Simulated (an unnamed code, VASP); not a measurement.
**One calculation of TlCl, two programs**

```
CELL_PARAMETERS angstrom
3.92824 0.00000 0.00000
0.00000 3.92824 0.00000
0.00000 0.00000 3.92824
ATOMIC_POSITIONS crystal
Tl 0.00000 0.00000 0.00000
Cl 0.50000 0.50000 0.50000
```

Alike in both runs: task single point; functional PBE; k mesh 7 × 7 × 7; no spin polarisation.

```csv
,VASP,unnamed code
version,VASP 6.6.1,unnamed code
potentials or method,"VASP PAW PBE potentials, release 64 (Tl_d, Cl), cutoff 500 eV",PAW plane waves
occupations,"fermi-dirac, width 0.1 eV",fermi-dirac
valence electrons in the cell,20,20
```

```tsv
	VASP	unnamed code	unnamed code less VASP
pressure (GPa)	-0.5	-0.5	+0.08
```

Spin-orbit coupling is off throughout.
